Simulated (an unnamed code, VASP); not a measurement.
# WSeS in VASP and in the unnamed code

INCAR

```
PREC = Accurate
ENCUT = 400
EDIFF = 1E-6
ISMEAR = 0
SIGMA = 0.04
LREAL = False
LASPH = True
NELM = 120
ALGO = Normal
ISIF = 2
LWAVE = False
LCHARG = False
LDIPOL = True
IDIPOL = 3
DIPOL = 0.5 0.5 0.632
GGA = PS
IVDW = 12
NBANDS = 20
GGA_COMPAT = False
NELMDL = -8
```

Contents of KPOINTS:

```
Automatic mesh
0
Gamma
  12 12 1
```

Contents of POSCAR:

```
WSeS
1.0
    3.1489956712      0.0000000000      0.0000000000
   -1.5744978356      2.7271102477      0.0000000000
    0.0000000000      0.0000000000     24.5200000000
S W Se
1 1 1
Direct
    0.6666666667      0.3333333333      0.5662573455
    0.3333333333      0.6666666667      0.6294245422
    0.6666666667      0.3333333333      0.6997931581
```

Input for the unnamed code:

```yaml
crystal:
  lattice:
    - [3.1489956712, 0.0, 0.0]
    - [-1.5744978356, 2.7271102477, 0.0]
    - [0.0, 0.0, 24.52]
  atoms:
    - { symbol: S, position: [0.6666666667, 0.3333333333, 0.5662573455] }
    - { symbol: W, position: [0.3333333333, 0.6666666667, 0.6294245422] }
    - { symbol: Se, position: [0.6666666667, 0.3333333333, 0.6997931581] }
basis:
  ecutwfc: 420
kpoints:
  mp_grid: { grid: [12, 12, 1] }
hamiltonian:
  xc: pbesol
  dispersion: d3bj
scf:
  occupations: { method: gaussian, width: 0.04 }
  n_extra_bands: 7
  max_iter: 160
output:
  forces: true
  eigenvalues: true
  write_density: true
  write_potential: true
  elf: true
  volumetric_format: npy
efield:
  axis: 3
  dipole_correction: true
```

Alike in both runs: task single point; functional PBEsol; dispersion D3(BJ); k mesh 12 × 12 × 1; occupations gaussian, width 0.04 eV; no spin polarisation.

```csv
,VASP,unnamed code
version,VASP 6.6.1,unnamed code
potentials or method,"VASP PAW PBE potentials, release 64 (S, W_sv, Se), cutoff 400 eV","scalar-relativistic, plane waves, PAW"
valence electrons in the cell,26,36
```

VASP gave:

* gap on the k mesh at the Fermi level (eV): 1.75
* least direct gap on the mesh (eV): 2.09
* rms of the force components (eV/Å): 0.040

Question: What did the unnamed code give for the same quantities?

Answer: gap on the k mesh at the Fermi level (eV): 1.74; least direct gap on the mesh (eV): 2.09; rms of the force components (eV/Å): 0.029.

VASP's potentials were made for PBE, not for PBEsol. Atom by atom the forces differ by 0.028 eV/Å (rms over components). VASP's potentials hold 26 valence electrons a cell and the unnamed code's 36, so a difference there can come from the potentials and not from the codes.

Neither program's run includes spin-orbit coupling.

How long it took:

|  | VASP | unnamed code |
| --- | --- | --- |
| wall time | not given | 6.4 s |
| run on | 1 core | 2 threads |
| processor | AMD EPYC 9R45 (Zen 5) | AMD EPYC 7R43 (Zen 3) |
| launch command | `mpirun -np 1 vasp_std > vasp.out` | `dft run input.yaml --threads 2 --pin off --max-ram 5120MiB --backend cpu --events-out ev --progress --plain --runs-dir out` |

Each run was timed once on a host shared with other jobs, which can slow it. A run may also have computed things that aren't shown. The unnamed code was a development build.
